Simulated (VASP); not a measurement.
Here is a VASP 6.6.1 calculation.

File INCAR:

```
SYSTEM = Si4O7
  ALGO = Normal
  EDIFF = 1E-7
  ENCUT = 520
  GGA = PE
  ISIF = 2
  ISMEAR = 0
  LASPH = .TRUE.
  LCHARG = .FALSE.
  LREAL = .FALSE.
  LWAVE = .FALSE.
  NBANDS = 40
  NELM = 100
  PREC = Accurate
  SIGMA = 0.05
```

File KPOINTS:

```
k-points
0
G
  4 4 4
  0 0 0
```

POSCAR

```
Si4O7
1.0
    5.0799801732      0.0000000000      0.0000000000
    0.0000000000      5.0799801732      0.0000000000
    0.0000000000      0.0000000000      7.0914769300
Si O
4 7
Direct
    0.2944292339      0.2944292339      0.0000000000
    0.2055707661      0.7944292339      0.2500000000
    0.7055707661      0.7055707661      0.5000000000
    0.7944292339      0.2055707661      0.7500000000
    0.4053663613      0.7409644515      0.4248320116
    0.7590355485      0.9053663613      0.6748320116
    0.5946336387      0.2590355485      0.9248320116
    0.7409644515      0.4053663613      0.5751679884
    0.8744584693      0.9023342074      0.3390136217
    0.2590355485      0.5946336387      0.0751679884
    0.0946336387      0.2409644515      0.8251679884
```

Potentials or basis: VASP PAW PBE potentials, release 64 (Si, O).

Command:

```sh
$ cat potpaw_PBE.64/Si/POTCAR potpaw_PBE.64/O/POTCAR > POTCAR
$ mpirun -np 1 vasp_std > vasp.out
```

(1) Predict the pressure.

(2) What does it give for the largest force?

## Answers

(1) -3.0 GPa.

(2) 4.941 eV/Å.

Caveat: the cell differs from its parent crystal (atoms taken out, atom 9 moved 0.125 of the way to it and +0.675 Å across, host rigid).

Cost: the PBE single point behind this (11 atoms in its input) needed 5 min (wall time) on one MPI rank of Intel Xeon Platinum 8275CL (Skylake/Cascade Lake). The machine was shared with other jobs.
